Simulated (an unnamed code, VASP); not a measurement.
# Two plane-wave programs on MoSe

The input INCAR:

```
SYSTEM = MoSe
ALGO     = Normal         ! electronic algorithm
EDIFF    = 1E-6           ! SCF threshold, eV
ENCUT    = 520            ! plane-wave cutoff, eV
GGA      = RE             ! functional
ISIF     = 2              ! what is computed and relaxed
ISMEAR   = 0              ! smearing method
ISPIN    = 2              ! spin polarisation
LASPH    = .TRUE.         ! aspherical terms in the spheres
LCHARG   = .FALSE.        ! write CHGCAR
LMAXMIX  = 4              ! l up to which the mixer works
LORBIT   = 11             ! projections on sites
LREAL    = .FALSE.        ! projectors in reciprocal space
LWAVE    = .FALSE.        ! write WAVECAR
MAGMOM   = 3 0            ! initial moments
NBANDS   = 21             ! bands
NELM     = 150            ! most SCF steps
PREC     = Accurate       ! precision mode
SIGMA    = 0.05           ! smearing width, eV
```

File KPOINTS:

```
k-points
0
G
  10 10 10
  0 0 0
```

Contents of POSCAR:

```
MoSe
1.0
    0.0000000000      2.8314484773      2.8314484773
    2.8314484773      0.0000000000      2.8314484773
    2.8314484773      2.8314484773      0.0000000000
Mo Se
1 1
Direct
    0.0000000000      0.0000000000      0.0000000000
    0.2500000000      0.2500000000      0.2500000000
```

Input for the unnamed code:

```yaml
crystal:
  lattice:
    - [0.0, 2.8314484773, 2.8314484773]
    - [2.8314484773, 0.0, 2.8314484773]
    - [2.8314484773, 2.8314484773, 0.0]
  atoms:
    - { symbol: Mo, position: [0.0, 0.0, 0.0], spin: 3.0 }
    - { symbol: Se, position: [0.25, 0.25, 0.25] }
basis:
  ecutwfc: 500
  ecutrho_ratio: 4
  precision: f64
kpoints:
  mp_grid: { grid: [10, 10, 10] }
hamiltonian:
  xc: revpbe
scf:
  occupations: { method: gaussian, width: 0.05 }
  eigensolver: { kind: davidson }
output:
  forces: true
  stress: true
  write_density: true
  write_potential: true
  elf: true
  volumetric_format: npy
magnetization:
  spin_polarized: true
```

Alike in both runs: task single point; functional revPBE; k mesh 10 × 10 × 10; occupations gaussian, width 0.05 eV; collinear spin.

|  | VASP | unnamed code |
| --- | --- | --- |
| version | VASP 6.6.1 | unnamed code |
| potentials or method | VASP PAW PBE potentials, release 64 (Mo_sv, Se) | scalar-relativistic, plane waves, PAW |
| plane-wave cutoff (eV) | 520 | 500 |
| valence electrons in the cell | 20 | 30 |

VASP gave:

| Quantity | Value |
| --- | --- |
| gap on the k mesh at the Fermi level (eV) | none |
| pressure (GPa) | 2.6 |
| net moment per atom (μB) | 0.60 |
| size of the moment on the site where the two differ most (μB) | 1.06 |

What did the unnamed code give for the same quantities?

gap on the k mesh at the Fermi level (eV): none; pressure (GPa): 2.5; net moment per atom (μB): 0.60; size of the moment on the site where the two differ most (μB): 0.84.

VASP's potentials were made for PBE, not for revPBE. Site moments also hang on the region over which each program counts them. A gap of «none» marks a metal or a gap that the smearing closes. VASP's potentials hold 20 valence electrons a cell and the unnamed code's 30, so a difference there can come from the potentials and not from the codes.

Cost of the runs:

- unnamed code: 12 s of wall time on 2 threads of an Arm Neoverse V2, started by `dft run input.yaml --threads 2 --pin off --max-ram 2662MiB --backend cpu --events-out ev --progress --plain --runs-dir out`.

Each time is that of a single run on a shared host, so it is rough. A run may also have computed things that aren't shown. The unnamed code was a development build. These times show the scale of the cost.
